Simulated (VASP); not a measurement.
# Pb (I4_1/amd) in VASP: further runs

Pb is run at these levels: PBE; tasks: relaxation of cell and atoms.

All numbers are computed with VASP 6.6.1; they aren't measurements. Logs are shortened: lines on timing, memory, paths and dates and some standing lists are left out, and cuts for length are marked.

**1. The cell of the first run**

The structure is tetragonal, space group I4_1/amd (No. 141). Conventional cell: a = 6.200 Å, b = 6.200 Å, c = 3.410 Å, α = 90.00°, β = 90.00°, γ = 90.00°. Within 4.2 Å of Pb (site symmetry -4m2) lie 10 Pb at 3.22 to 4.02 Å.

**2. Relaxation of cell and atoms, PBE, target pressure 0.25 GPa, at which the enthalpy is minimised**

File INCAR:

```
SYSTEM = Pb
PREC = Accurate
ENCUT = 600
EDIFF = 1E-6
ISMEAR = -1
SIGMA = 0.05
LREAL = .False.
LASPH = .True.
NELM = 60
ALGO = Normal
ISIF = 3
LWAVE = .False.
LCHARG = .False.
GGA = PE
IBRION = 2
NSW = 60
EDIFFG = -0.005
PSTRESS = 2.5
```

File KPOINTS:

```
regular mesh
0
Gamma
  13 13 13
  0 0 0
```

File POSCAR:

```
Pb
1.0
   -3.0999516821      3.0999516821      1.7049734252
    3.0999516821     -3.0999516821      1.7049734252
    3.0999516821      3.0999516821     -1.7049734252
Pb
2
Direct
   -0.3750000000     -0.1250000000     -0.2500000000
    0.3750000000      0.1250000000      0.2500000000
```

Potentials or basis: VASP PAW PBE potentials, release 64 (Pb_d).

On the command line:

```sh
$ cat potpaw_PBE.64/Pb_d/POTCAR > POTCAR
$ mpirun -np 1 vasp_std > vasp.out
```

OUTCAR:

```text
SYSTEM = Pb
   PREC = Accurate
   ENCUT = 600
   EDIFF = 1E-6
   ISMEAR = -1
   LREAL = .False.
   LASPH = .True.
   NELM = 60
   ISIF = 3
   GGA = PE
   IBRION = 2
   NSW = 60
   EDIFFG = -0.005
   PSTRESS = 2.5

 ion  position               nearest neighbor table
   1  0.625  0.875  0.750-   2 3.22   2 3.22   2 3.22   2 3.22   2 4.02   2 4.02   2 4.02   2 4.02

   2  0.375  0.125  0.250-   1 3.22   1 3.22   1 3.22   1 3.22   1 4.02   1 4.02   1 4.02   1 4.02

  LATTYP: Found a body centered tetragonal cell.
 ALAT       =     6.1999033642
 C/A-ratio  =     0.5500000000

  Lattice vectors:

 A1 = (  -3.0999516821,   3.0999516821,   1.7049734252)
 A2 = (   3.0999516821,  -3.0999516821,   1.7049734252)
 A3 = (   3.0999516821,   3.0999516821,  -1.7049734252)

Analysis of symmetry for initial positions (statically):
=====================================================================
 Subroutine PRICEL returns:
 Original cell was already a primitive cell.

 Routine SETGRP: Setting up the symmetry group for a
 body centered tetragonal supercell.

 Subroutine GETGRP returns: Found 16 space group operations
 (whereof  4 operations were pure point group operations)
 out of a pool of 16 trial point group operations.

The static configuration has the point symmetry C_2h.
 The point group associated with its full space group is D_4h.

Analysis of symmetry for dynamics (positions and initial velocities):
=====================================================================
 Subroutine PRICEL returns:
 Original cell was already a primitive cell.

 Routine SETGRP: Setting up the symmetry group for a
 body centered tetragonal supercell.

 Subroutine GETGRP returns: Found 16 space group operations
 (whereof  4 operations were pure point group operations)
 out of a pool of 16 trial point group operations.

The dynamic configuration has the point symmetry C_2h.
 The point group associated with its full space group is D_4h.

 Subroutine INISYM returns: Found 16 space group operations
 (whereof  4 operations are pure point group operations),
 and found     1 'primitive' translations

----------------------------------------------------------------------------------------

                                     Primitive cell

  volume of cell :      65.5371

  direct lattice vectors                    reciprocal lattice vectors
    -3.099951682  3.099951682  1.704973425     0.000000000  0.161292837  0.293259703
     3.099951682 -3.099951682  1.704973425     0.161292837  0.000000000  0.293259703
     3.099951682  3.099951682 -1.704973425     0.161292837  0.161292837  0.000000000

  length of vectors
     4.703863863  4.703863863  4.703863863     0.334688859  0.334688859  0.228102517

  position of ions in fractional coordinates (direct lattice)
     0.625000000  0.875000000  0.750000000
     0.375000000  0.125000000  0.250000000

  ion indices of the primitive-cell ions
   primitive index   ion index
                 1           1
                 2           2

----------------------------------------------------------------------------------------

 KPOINTS: regular mesh

Automatic generation of k-mesh.
 Grid dimensions read from file:
 generate k-points for:   13   13   13

 Generating k-lattice:

  Cartesian coordinates                     Fractional coordinates (reciprocal lattice)
     0.000000000  0.012407141  0.022558439     0.076923077  0.000000000  0.000000000
     0.012407141  0.000000000  0.022558439     0.000000000  0.076923077  0.000000000
     0.012407141  0.012407141  0.000000000     0.000000000  0.000000000  0.076923077

  Length of vectors
     0.025745297  0.025745297  0.017546347

  Shift w.r.t. Gamma in fractional coordinates (k-lattice)
     0.000000000  0.000000000  0.000000000

 Subroutine IBZKPT returns following result:
 ===========================================

 Found    196 irreducible k-points:

 Following reciprocal coordinates:
            Coordinates               Weight
  0.000000  0.000000  0.000000      1.000000
  0.076923 -0.000000  0.000000      8.000000
  0.153846 -0.000000  0.000000      8.000000
  0.230769 -0.000000  0.000000      8.000000
  0.307692 -0.000000  0.000000      8.000000
  0.384615 -0.000000  0.000000      8.000000
[... 16 lines left out ...]
  0.384615  0.153846  0.000000     16.000000
  0.461538  0.153846  0.000000     16.000000
 [... further k-points ...]
   k-points           NKPTS =    196   k-points in BZ     NKDIM =    196   number of bands    NBANDS=     18
   number of dos      NEDOS =    301   number of ions     NIONS =      2
   total plane-waves  NPLWV =  64000
   dimension x,y,z NGX =    40 NGY =   40 NGZ =   40
   dimension x,y,z NGXF=    80 NGYF=   80 NGZF=   80
   ions per type =               2
   NGX,Y,Z   is equivalent  to a cutoff of  14.14, 14.14, 14.14 a.u.
   NGXF,Y,Z  is equivalent  to a cutoff of  28.27, 28.27, 28.27 a.u.
 SYSTEM =  Pb
   PREC   = accura    normal or accurate (medium, high low for compatibility)
   ISTART =      0    job   : 0-new  1-cont  2-samecut
   ICHARG =      2    charge: 1-file 2-atom 10-const
   ISPIN  =      1    spin polarized calculation?
   LNONCOLLINEAR =      F non collinear calculations
   LSORBIT =      F    spin-orbit coupling
   LASPH  =      T    aspherical Exc in radial PAW
   ENCUT  =  600.0 eV  44.10 Ry    6.64 a.u.   9.39  9.39  9.39*2*pi/ulx,y,z
   NELM   =     60;   NELMIN=  2; NELMDL= -5     # of ELM steps
   EDIFF  = 0.1E-05   stopping-criterion for ELM
   LREAL  =      F    real-space projection
   EDIFFG = -.5E-02   stopping-criterion for IOM
   NSW    =     60    number of steps for IOM
   IBRION =      2    ionic relax: 0-MD 1-quasi-New 2-CG
   NFREE  =      1    steps in history (QN), initial steepest desc. (CG)
   ISIF   =      3    stress and relaxation
   ISYM   =      2    0-nonsym 1-usesym 2-fastsym
   POTIM  = 0.5000    time-step for ionic-motion
   TEBEG  =    0.0;   TEEND  =   0.0 temperature during run
   PSTRESS=    2.5 pullay stress
   NELECT =      28.0000    total number of electrons
   NUPDOWN=      -1.0000    fix difference up-down
   EMIN   =  10.00;   EMAX   =-10.00  energy-range for DOS
   EFERMI =   0.00;   METHOD = LEGACY
   ISMEAR =    -1;   SIGMA  =   0.05  broadening in eV -4-tet -1-fermi 0-gaus
   EFERMI_NEDOS =   21; number of points for ismear=-14 and -15
   IALGO  =     38    algorithm
   IMIX   =      4    mixing-type and parameters
     AMIX     =   0.40;   BMIX     =  1.00
     AMIX_MAG =   1.60;   BMIX_MAG =  1.00
  volume/ion in A,a.u.               =      32.77       221.13
  Fermi-wavevector in a.u.,A,eV,Ry     =   1.233006  2.330043 20.684973  1.520303
  Thomas-Fermi vector in A             =   2.367753
   LORBIT       =      0    0 simple, 1 ext, 2 COOP (PROOUT), +10 PAW based schemes
   GGA     = PE    functional components
   LHFCALC =     F    Hartree Fock is set to
   AEXX    =    0.0000 exact exchange contribution
   IVDW    =     0    specifies the selected vdW correction
   LEPSILON=     F    determine dielectric tensor
   LRPA    =     F    only Hartree local field effects (RPA)
 conjugate gradient relaxation of ions
 non-spin polarized calculation
  energy-cutoff  :      600.00
  volume of cell :       65.54
 maximum number of plane-waves:      2211
 NGX is ok and might be reduce to    40

--------------------------------------- Ionic step        1  -------------------------------------------

 number of electron      28.0000001 magnetization

 Free energy of the ion-electron system (eV)
  ---------------------------------------------------
  ext. energy  EPLUGINS =         0.00000000
  ---------------------------------------------------
  free energy    TOTEN  =        -6.85175668 eV

  energy without entropy =       -6.84177302  energy(sigma->0) =       -6.84676485

------------------------ aborting loop because EDIFF is reached ----------------------------------------

  FORCE on cell =-STRESS in cart. coord.  units (eV):
  Direction    XX          YY          ZZ          XY          YZ          ZX
  --------------------------------------------------------------------------------------
  -------------------------------------------------------------------------------------
  Total        0.4157052      0.4157052     -0.0532026      0.0000000      0.0000000     -0.0000000
  in kB       10.1626879     10.1626879     -1.3006367      0.0000000      0.0000000     -0.0000000
  external PRESSURE =       3.8415797 kB  Pullay stress =       2.5000000 kB
[... 93 lines left out ...]
  FREE ENERGIE OF THE ION-ELECTRON SYSTEM (eV)
  ---------------------------------------------------
  free  energy   TOTEN  =        -6.8577081703 eV

  energy  without entropy=       -6.8473612992  energy(sigma->0) =       -6.85253473

  enthalpy is  TOTEN    =        -6.7536935347 eV   P V=        0.1040146356

[... ionic steps 4 to 7 ...]

--------------------------------------- Ionic step        8  -------------------------------------------

 number of electron      27.9999997 magnetization

------------------------ aborting loop because EDIFF is reached ----------------------------------------

  FORCE on cell =-STRESS in cart. coord.  units (eV):
  Direction    XX          YY          ZZ          XY          YZ          ZX
  --------------------------------------------------------------------------------------
  -------------------------------------------------------------------------------------
  Total        0.1018456      0.1018456      0.1163119      0.0000000      0.0000000     -0.0000000
  in kB        2.4661975      2.4661975      2.8165002      0.0000000      0.0000000     -0.0000000
  external PRESSURE =       0.0829651 kB  Pullay stress =       2.5000000 kB
[... 61 lines left out ...]
  enthalpy is  TOTEN    =        -6.7551248297 eV   P V=        0.1032656085

--------------------------------------- Ionic step       10  -------------------------------------------

 number of electron      27.9999997 magnetization

 Free energy of the ion-electron system (eV)
  ---------------------------------------------------
  ext. energy  EPLUGINS =         0.00000000
  ---------------------------------------------------
  free energy    TOTEN  =        -6.85841176 eV

  energy without entropy =       -6.84844525  energy(sigma->0) =       -6.85342851

 E-fermi :   6.1084     XC(G=0):  -9.7080

 val. band max:        6.0945309117   @ k =  -0.3077  -0.3846   0.0769
 cond. band min:       6.1184129716   @ k =  -0.1538  -0.4615   0.0769
 fundamental gap:      0.0238820599
 Fermi energy:         6.1084120463

 k-point     1 :       0.0000    0.0000    0.0000
  band No.  band energies     occupation
      1     -10.9959      2.00000
      2     -10.9083      2.00000
      3     -10.8506      2.00000
      4     -10.8425      2.00000
      5     -10.6071      2.00000
      6     -10.6071      2.00000
[... 10 lines left out ...]
     17      11.5617      0.00000
     18      12.5885      0.00000
[... 466 lines left out ...]
      2     -10.8078      2.00000
      3     -10.7823      2.00000
      4     -10.7276      2.00000
      5     -10.6981      2.00000
      6     -10.6682      2.00000
[... 10 lines left out ...]
     17      10.1698      0.00000
     18      10.3704      0.00000

 [... further k-points ...]
[... 5 lines left out ...]
  --------------------------------------------------------------------------------------
  -------------------------------------------------------------------------------------
  Total        0.1041098      0.1041098      0.1109897      0.0000000     -0.0000000      0.0000000
  in kB        2.5199309      2.5199309      2.6864551      0.0000000     -0.0000000      0.0000000
  external PRESSURE =       0.0754390 kB  Pullay stress =       2.5000000 kB
[... 17 lines left out ...]
  FREE ENERGIE OF THE ION-ELECTRON SYSTEM (eV)
  ---------------------------------------------------
  free  energy   TOTEN  =        -6.8584117639 eV

  energy  without entropy=       -6.8484452539  energy(sigma->0) =       -6.85342851

  enthalpy is  TOTEN    =        -6.7551253926 eV   P V=        0.1032863713

 reached required accuracy - stopping structural energy minimisation
```

Run time: 15 min. Hardware: 1 thread of Intel Xeon Platinum 8488C (Sapphire Rapids), shared host; peak memory 0.41 GiB.

Results:

```
Free energy                                                : -6.8584 eV
Relaxed volume                                             : 33.10 Å³/atom
Relaxed cell                                               : a = 4.750 Å, b = 4.750 Å, c = 4.750 Å, α = 97.15°, β = 97.15°, γ = 138.69°
Space group after relaxing (to 0.1 Å)                      : I4_1/amd (No. 141)
Energy change on relaxing (the run minimises the enthalpy) : -3.3 meV/atom
Ionic steps                                                : 10
Pressure after relaxing                                    : 0.3 GPa
Band gap on the k mesh                                     : zero (bands 14 and 15 overlap by 2.99 eV)
```

Step by step:
```
step  energy change (eV)  largest force (eV/Å)  pressure (GPa)  volume (Å³)
   1              0.0000                0.0000            0.63        65.54
   2             -0.0048                0.0000            0.19        66.28
   3             -0.0060                0.0000           -0.01        66.66
   4             -0.0061                0.0000           -0.05        66.75
   5             -0.0068                0.0000            0.16        66.34
   6             -0.0067                0.0000            0.19        66.21
   7             -0.0059                0.0000            0.40        65.94
   8             -0.0066                0.0000            0.26        66.16
   9             -0.0066                0.0000            0.26        66.18
  10             -0.0067                0.0000            0.26        66.19
```

Final structure:
```
Pb
1.0
    -3.14262    3.14262    1.67560
     3.14262   -3.14262    1.67560
     3.14262    3.14262   -1.67560
Pb
2
Direct
  0.62500 0.87500 0.75000
  0.37500 0.12500 0.25000
```

Caveat: the cell is relaxed towards a set pressure, so the run minimises the enthalpy, not the energy; spin-orbit coupling is left out, which moves the levels of the heavy elements.

**3. Relaxation of cell and atoms, PBE, target pressure 0.25 GPa, at which the enthalpy is minimised**

This run uses another cell than the first one, of 33.09 Å³/atom.

File INCAR:

```
SYSTEM = Pb
  PREC = Accurate
  ENCUT = 600
  EDIFF = 1E-7
  ISMEAR = -1
  SIGMA = 0.05
  LREAL = .False.
  LASPH = .True.
  NELM = 60
  ALGO = Normal
  ISIF = 3
  LWAVE = .False.
  LCHARG = .False.
  GGA = PE
  IBRION = 2
  NSW = 32
  EDIFFG = -0.005
  PSTRESS = 2.5
```

KPOINTS is that of step 2.

File POSCAR:

```
Pb
1.0
   -3.1425706940      3.1425706940      1.6753043400
    3.1425706940     -3.1425706940      1.6753043400
    3.1425706940      3.1425706940     -1.6753043400
Pb
2
Direct
   -0.3750000000     -0.1250000000     -0.2500000000
    0.3750000000      0.1250000000      0.2500000000
```

Potentials or basis: VASP PAW PBE potentials, release 64 (Pb_d).

On the command line:

```sh
$ cat potpaw_PBE.64/Pb_d/POTCAR > POTCAR
$ mpirun -np 1 vasp_std > vasp.out
```

Run time: 2.9 min. Hardware: 1 thread of Intel Xeon Platinum 8488C (Sapphire Rapids), shared host; peak memory 0.41 GiB.

Results (log left out):

- Free energy: -6.8585 eV
- Pressure after relaxing: 0.3 GPa
- Band gap on the k mesh: zero (bands 14 and 15 overlap by 2.99 eV)

Final structure:
```cif
data_structure
_symmetry_space_group_name_H-M 'P 1'
_symmetry_Int_Tables_number 1
_cell_length_a 4.7495
_cell_length_b 4.7495
_cell_length_c 4.7495
_cell_angle_alpha 97.147
_cell_angle_beta 97.147
_cell_angle_gamma 138.691
_cell_volume 66.18
loop_
_atom_site_label
_atom_site_type_symbol
_atom_site_fract_x
_atom_site_fract_y
_atom_site_fract_z
_atom_site_occupancy
Pb1 Pb 0.62500 0.87500 0.75000 1
Pb2 Pb 0.37500 0.12500 0.25000 1
```

Levels at points of the mesh, in eV from the Fermi level:
```
           k point  band 10  band 11  band 12  band 13  band 14  band 15  band 16  band 17  band 18
(0.00, 0.00, 0.00)   -16.47   -11.18    -6.07    -1.53    -1.53     3.70     5.45     5.45     6.48
```

Caveat: the cell is relaxed towards a set pressure, so the run minimises the enthalpy, not the energy; spin-orbit coupling is left out, which moves the levels of the heavy elements.

The gap in the log of VASP goes by the Fermi energy; the results here count the filled bands.